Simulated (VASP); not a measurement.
# HfNiCl6 (P1) in VASP: single point with PBE

Aim: the single point of HfNiCl6 with PBE.

All numbers are computed with VASP 6.6.1; they aren't measurements. Logs are shortened: lines on timing, memory, paths and dates and some standing lists are left out, and cuts for length are marked.

## (1) The cell of the first run

The typed cell holds 16 atoms: a = 6.356 Å, b = 6.219 Å, c = 11.876 Å, α = 88.92°, β = 90.24°, γ = 59.78°.

## (2) Single point, PBE

Input file INCAR:

```
SYSTEM = HfNiCl6
PREC     = Accurate       ! precision mode
ENCUT    = 520            ! plane-wave cutoff, eV
EDIFF    = 1E-6           ! SCF threshold, eV
ISMEAR   = -1             ! smearing method
SIGMA    = 0.1            ! smearing width, eV
LREAL    = Auto         
LASPH    = .TRUE.         ! aspherical terms in the spheres
NELM     = 100            ! most SCF steps
ALGO     = Normal         ! electronic algorithm
ISIF     = 2              ! what is computed and relaxed
LWAVE    = .FALSE.        ! write WAVECAR
LCHARG   = .FALSE.        ! write CHGCAR
GGA      = PE             ! functional
NBANDS   = 76             ! bands
```

Input file KPOINTS:

```
Automatic mesh
0
Gamma
  4 4 2
  0.5 0 0
```

Input file POSCAR:

```
HfNiCl6
1.0
    3.2020110000      5.4902330000     -0.0130260000
   -3.0647150000      5.4109650000      0.0595860000
   -0.1363250000      0.0504680000     11.8747740000
Cl Hf Ni
12 2 2
Direct
    0.3405690000      0.0275790000      0.6292700000
    0.6815680000      0.3564000000      0.6265000000
    0.9464200000      0.7035930000      0.6201630000
    0.6656370000      0.0125790000      0.8738650000
    0.0009250000      0.3236140000      0.8729790000
    0.3554010000      0.6644790000      0.8643890000
    0.6203490000      0.0394300000      0.3829820000
    0.2477140000      0.6746260000      0.3746310000
    0.0343690000      0.2957060000      0.3500650000
    0.2754030000      0.0714500000      0.1437890000
    0.9787470000      0.6917120000      0.1504210000
    0.7053600000      0.3040520000      0.1239730000
    0.6839680000      0.6790910000      0.7489740000
    0.3045930000      0.3699970000      0.2492130000
    0.9998880000      0.0091940000      0.7464670000
    0.0185450000      0.9628740000      0.2606600000
```

Potentials or basis: VASP PAW PBE potentials, release 64 (Cl, Hf_pv, Ni).

Run with:

```console
$ cat potpaw_PBE.64/Cl/POTCAR potpaw_PBE.64/Hf_pv/POTCAR potpaw_PBE.64/Ni/POTCAR > POTCAR
$ mpirun -np 1 vasp_std > vasp.out
```

OUTCAR:

```text
SYSTEM = HfNiCl6
   PREC = Accurate
   ENCUT = 520
   EDIFF = 1E-6
   ISMEAR = -1
   LREAL = Auto
   LASPH = .TRUE.
   NELM = 100
   ISIF = 2
   GGA = PE

 ion  position               nearest neighbor table
   1  0.341  0.028  0.629-  13 2.56  15 2.63
   2  0.682  0.356  0.627-  15 2.50  13 2.51
   3  0.946  0.704  0.620-  13 2.33  15 2.59
   4  0.666  0.013  0.874-  13 2.53  15 2.60
   5  0.001  0.324  0.873-  15 2.49  13 2.55
   6  0.355  0.664  0.864-  13 2.54  15 2.58
   7  0.620  0.039  0.383-  14 2.54  16 2.75
   8  0.248  0.675  0.375-  16 2.10  14 2.32
   9  0.034  0.296  0.350-  14 2.32  16 2.39
  10  0.275  0.071  0.144-  14 2.34  16 2.48
  11  0.979  0.692  0.150-  16 2.27  14 2.32
  12  0.705  0.304  0.124-  16 2.59  14 2.81
  13  0.684  0.679  0.749-   3 2.33   2 2.51   4 2.53   6 2.54   5 2.55   1 2.56
  14  0.305  0.370  0.249-   8 2.32  11 2.32   9 2.32  10 2.34   7 2.54  12 2.81  16 3.19
  15  1.000  0.009  0.746-   5 2.49   2 2.50   6 2.58   3 2.59   4 2.60   1 2.63
  16  0.019  0.963  0.261-   8 2.10  11 2.27   9 2.39  10 2.48  12 2.59   7 2.75  14 3.19

  LATTYP: Found a triclinic cell.
 ALAT       =     6.2676479382
 B/A-ratio  =     0.9922204129
 C/A-ratio  =     1.8947560311
 COS(alpha) =     0.0189354540
 COS(beta)  =     0.0230082624
 COS(gamma) =     0.4818419334

  Lattice vectors:

 A1 = (   6.2667260000,   0.0792680000,  -0.0726120000)
 A2 = (   3.0647150000,  -5.4109650000,  -0.0595860000)
 A3 = (   0.1363250000,  -0.0504680000, -11.8747740000)

Analysis of symmetry for initial positions (statically):
=====================================================================
 Subroutine PRICEL returns:
 Original cell was already a primitive cell.

 Routine SETGRP: Setting up the symmetry group for a
 triclinic supercell.

 Subroutine GETGRP returns: Found  1 space group operations
 (whereof  1 operations were pure point group operations)
 out of a pool of  2 trial point group operations.

The static configuration has the point symmetry C_1 .

Analysis of symmetry for dynamics (positions and initial velocities):
=====================================================================
 Subroutine PRICEL returns:
 Original cell was already a primitive cell.

 Routine SETGRP: Setting up the symmetry group for a
 triclinic supercell.

 Subroutine GETGRP returns: Found  1 space group operations
 (whereof  1 operations were pure point group operations)
 out of a pool of  2 trial point group operations.

The dynamic configuration has the point symmetry C_1 .

 Subroutine INISYM returns: Found  1 space group operations
 (whereof  1 operations are pure point group operations),
 and found     1 'primitive' translations

----------------------------------------------------------------------------------------

                                     Primitive cell

  volume of cell :     405.4851

  direct lattice vectors                    reciprocal lattice vectors
     3.202011000  5.490233000 -0.013026000     0.158454603  0.089731227  0.001437734
    -3.064715000  5.410965000  0.059586000    -0.160785032  0.093767643 -0.002244361
    -0.136325000  0.050468000 11.874774000     0.000980614 -0.000372083  0.084224968

  length of vectors
     6.355761364  6.218888225 11.875663732     0.182103326  0.186143049  0.084231498

  position of ions in fractional coordinates (direct lattice)
     0.340569000  0.027579000  0.629270000
     0.681568000  0.356400000  0.626500000
     0.946420000  0.703593000  0.620163000
     0.665637000  0.012579000  0.873865000
     0.000925000  0.323614000  0.872979000
     0.355401000  0.664479000  0.864389000
[... 8 lines left out ...]
     0.999888000  0.009194000  0.746467000
     0.018545000  0.962874000  0.260660000

  ion indices of the primitive-cell ions
   primitive index   ion index
                 1           1
                 2           2
                 3           3
                 4           4
                 5           5
                 6           6
[... 8 lines left out ...]
                15          15
                16          16

----------------------------------------------------------------------------------------

 KPOINTS: Automatic mesh

Automatic generation of k-mesh.
 Grid dimensions read from file:
 generate k-points for:    4    4    2

 Generating k-lattice:

  Cartesian coordinates                     Fractional coordinates (reciprocal lattice)
     0.039613651  0.022432807  0.000359434     0.250000000 -0.000000000 -0.000000000
    -0.040196258  0.023441911 -0.000561090    -0.000000000  0.250000000  0.000000000
     0.000490307 -0.000186041  0.042112484    -0.000000000  0.000000000  0.500000000

  Length of vectors
     0.045525832  0.046535762  0.042115749

  Shift w.r.t. Gamma in fractional coordinates (k-lattice)
     0.500000000  0.000000000  0.000000000

 Subroutine IBZKPT returns following result:
 ===========================================

 Found     16 irreducible k-points:

 Following reciprocal coordinates:
            Coordinates               Weight
  0.125000  0.000000  0.000000      2.000000
  0.375000 -0.000000  0.000000      2.000000
  0.125000  0.250000  0.000000      2.000000
  0.375000  0.250000  0.000000      2.000000
 -0.375000  0.250000  0.000000      2.000000
 -0.125000  0.250000  0.000000      2.000000
[... 8 lines left out ...]
  0.125000  0.500000  0.500000      2.000000
  0.375000  0.500000  0.500000      2.000000
   k-points           NKPTS =     16   k-points in BZ     NKDIM =     16   number of bands    NBANDS=     76
   number of dos      NEDOS =    301   number of ions     NIONS =     16
   total plane-waves  NPLWV = 207360
   dimension x,y,z NGX =    48 NGY =   48 NGZ =   90
   dimension x,y,z NGXF=    96 NGYF=   96 NGZF=  180
   ions per type =              12   2   2
   NGX,Y,Z   is equivalent  to a cutoff of  12.56, 12.83, 12.60 a.u.
   NGXF,Y,Z  is equivalent  to a cutoff of  25.11, 25.66, 25.20 a.u.
 SYSTEM =  HfNiCl6
   PREC   = accura    normal or accurate (medium, high low for compatibility)
   ISTART =      0    job   : 0-new  1-cont  2-samecut
   ICHARG =      2    charge: 1-file 2-atom 10-const
   ISPIN  =      1    spin polarized calculation?
   LNONCOLLINEAR =      F non collinear calculations
   LSORBIT =      F    spin-orbit coupling
   LASPH  =      T    aspherical Exc in radial PAW
   ENCUT  =  520.0 eV  38.22 Ry    6.18 a.u.  11.82 11.56 22.08*2*pi/ulx,y,z
   NELM   =    100;   NELMIN=  2; NELMDL= -5     # of ELM steps
   EDIFF  = 0.1E-05   stopping-criterion for ELM
   LREAL  =      T    real-space projection
   EDIFFG = 0.1E-04   stopping-criterion for IOM
   NSW    =      0    number of steps for IOM
   IBRION =     -1    ionic relax: 0-MD 1-quasi-New 2-CG
   NFREE  =      0    steps in history (QN), initial steepest desc. (CG)
   ISIF   =      2    stress and relaxation
   ISYM   =      2    0-nonsym 1-usesym 2-fastsym
   POTIM  = 0.5000    time-step for ionic-motion
   TEBEG  =    0.0;   TEEND  =   0.0 temperature during run
   PSTRESS=    0.0 pullay stress
   NELECT =     124.0000    total number of electrons
   NUPDOWN=      -1.0000    fix difference up-down
   EMIN   =  10.00;   EMAX   =-10.00  energy-range for DOS
   EFERMI =   0.00;   METHOD = LEGACY
   ISMEAR =    -1;   SIGMA  =   0.10  broadening in eV -4-tet -1-fermi 0-gaus
   EFERMI_NEDOS =   21; number of points for ismear=-14 and -15
   IALGO  =     38    algorithm
   IMIX   =      4    mixing-type and parameters
     AMIX     =   0.40;   BMIX     =  1.00
     AMIX_MAG =   1.60;   BMIX_MAG =  1.00
  volume/ion in A,a.u.               =      25.34       171.02
  Fermi-wavevector in a.u.,A,eV,Ry     =   1.102953  2.084279 16.551567  1.216506
  Thomas-Fermi vector in A             =   2.239404
   LORBIT       =      0    0 simple, 1 ext, 2 COOP (PROOUT), +10 PAW based schemes
   GGA     = PE    functional components
   LHFCALC =     F    Hartree Fock is set to
   AEXX    =    0.0000 exact exchange contribution
   IVDW    =     0    specifies the selected vdW correction
   LEPSILON=     F    determine dielectric tensor
   LRPA    =     F    only Hartree local field effects (RPA)
 non-spin polarized calculation
  energy-cutoff  :      520.00
  volume of cell :      405.49
 maximum number of plane-waves:     10942
   NGX = 23   NGY = 23   NGZ = 45

 number of electron     124.0000001 magnetization

 Free energy of the ion-electron system (eV)
  ---------------------------------------------------
  ext. energy  EPLUGINS =         0.00000000
  ---------------------------------------------------
  free energy    TOTEN  =       -71.33265668 eV

  energy without entropy =      -70.82448477  energy(sigma->0) =      -71.07857073

 E-fermi :   1.3580     XC(G=0):  -8.4789

 val. band max:        1.3571567365   @ k =   0.3750   0.5000   0.0000
 cond. band min:       1.3593985271   @ k =   0.1250   0.0000   0.0000
 fundamental gap:      0.0022417907
 Fermi energy:         1.3579828352

 k-point     1 :       0.1250    0.0000    0.0000
  band No.  band energies     occupation
      1     -30.1188      2.00000
      2     -30.0743      2.00000
      3     -30.0644      2.00000
      4     -30.0075      2.00000
      5     -29.9504      2.00000
      6     -29.9151      2.00000
[... 66 lines left out ...]
     73       6.4614      0.00000
     74       6.7507      0.00000

 k-point     2 :       0.3750   -0.0000    0.0000
  band No.  band energies     occupation
      1     -30.1189      2.00000
      2     -30.0742      2.00000
      3     -30.0645      2.00000
      4     -30.0075      2.00000
      5     -29.9504      2.00000
      6     -29.9152      2.00000
[... 66 lines left out ...]
     73       6.4656      0.00000
     74       6.7116      0.00000

 k-point     3 :       0.1250    0.2500    0.0000
  band No.  band energies     occupation
      1     -30.1188      2.00000
      2     -30.0743      2.00000
      3     -30.0645      2.00000
      4     -30.0076      2.00000
      5     -29.9504      2.00000
      6     -29.9151      2.00000
[... 990 lines left out ...]
     73       6.5065      0.00000
     74       6.7534      0.00000

 k-point    16 :       0.3750    0.5000    0.5000
  band No.  band energies     occupation
      1     -30.1189      2.00000
      2     -30.0742      2.00000
      3     -30.0645      2.00000
      4     -30.0077      2.00000
      5     -29.9505      2.00000
      6     -29.9151      2.00000
[... 66 lines left out ...]
     73       6.4609      0.00000
     74       6.7324      0.00000
 [bands above 74 left out]

------------------------ aborting loop because EDIFF is reached ----------------------------------------

  FORCE on cell =-STRESS in cart. coord.  units (eV):
  Direction    XX          YY          ZZ          XY          YZ          ZX
  --------------------------------------------------------------------------------------
  -------------------------------------------------------------------------------------
  Total        0.3263389      1.4391278      4.0307657     -0.9904002      1.7556347     -2.2156252
  in kB        1.2894501      5.6863692     15.9266062     -3.9133294      6.9369703     -8.7545129
  external PRESSURE =       7.6341418 kB  Pullay stress =       0.0000000 kB

 VOLUME and BASIS-vectors are now :
 -----------------------------------------------------------------------------
  energy-cutoff  :      520.00
  volume of cell :      405.49
      direct lattice vectors                 reciprocal lattice vectors
     3.202011000  5.490233000 -0.013026000     0.158454603  0.089731227  0.001437734
    -3.064715000  5.410965000  0.059586000    -0.160785032  0.093767643 -0.002244361
    -0.136325000  0.050468000 11.874774000     0.000980614 -0.000372083  0.084224968

 POSITION                                       TOTAL-FORCE (eV/Angst)
 -----------------------------------------------------------------------------------
      0.92020      2.05079      7.46965         0.372955     -0.873915      0.767180
      1.00472      5.70205      7.45190         0.347243      0.216501      0.536136
      0.78959      9.03448      7.39389         0.368286      1.215975     -0.076970
      1.97370      3.76667     10.36903         0.926901     -0.165911     -0.818980
     -1.10783      1.80020     10.38570        -0.522857     -0.210289     -0.836533
     -1.01628      5.59033     10.29939        -0.587619      0.311734     -0.625602
[... 8 lines left out ...]
      3.07171      5.57704      8.85165        -0.096313      0.295298      0.196252
     -2.92709      5.32505      3.15241        -2.232439      0.413432     -1.140282
 -----------------------------------------------------------------------------------
    total drift:                                0.003074     -0.004113     -0.000610

  FREE ENERGIE OF THE ION-ELECTRON SYSTEM (eV)
  ---------------------------------------------------
  free  energy   TOTEN  =       -71.3326566836 eV

  energy  without entropy=      -70.8244847736  energy(sigma->0) =      -71.07857073
```

Wall time 48 min (1 thread of Intel Xeon Platinum 8175M at 2.50GHz (Skylake/Cascade Lake), shared host); peak memory 0.66 GiB.

What came out:

| Quantity | Value |
| --- | --- |
| Free energy | -71.3327 eV |
| Pressure | 0.8 GPa |
| Largest force | 3.621 eV/Å |
| Band gap on the k mesh | zero (bands 62 and 63 overlap by 0.01 eV) |

Forces on the atoms (eV/Å):
```
Cl   0.373 -0.874  0.767
Cl   0.347  0.217  0.536
Cl   0.368  1.216 -0.077
Cl   0.927 -0.166 -0.819
Cl  -0.523 -0.210 -0.837
Cl  -0.588  0.312 -0.626
Cl  -0.151  0.557 -0.667
Cl   0.259  1.299  2.192
Cl  -0.808 -1.598  1.661
Cl   1.247 -0.594 -1.426
Cl  -1.187  0.172 -1.184
Cl  -0.553 -1.072  1.217
Hf  -0.811 -0.847  0.968
Hf   3.428  0.881 -0.762
Ni  -0.096  0.295  0.196
Ni  -2.232  0.413 -1.140
```

Stress tensor (GPa, compression positive):
```
 0.13 -0.39 -0.88
-0.39  0.57  0.69
-0.88  0.69  1.59
```

Caveat: spin-orbit coupling is left out, which moves the levels of the heavy elements; the run has no spin polarisation; semilocal functionals often make such compounds metallic where correlation or magnetic order opens a gap, which also shifts bond lengths; forces of over 1 eV/Å act on the atoms, so gaps and moduli don't describe the material at rest. With open d or f shells a metallic result of PBE can be an artefact of self-interaction; +U or a hybrid may open a gap.
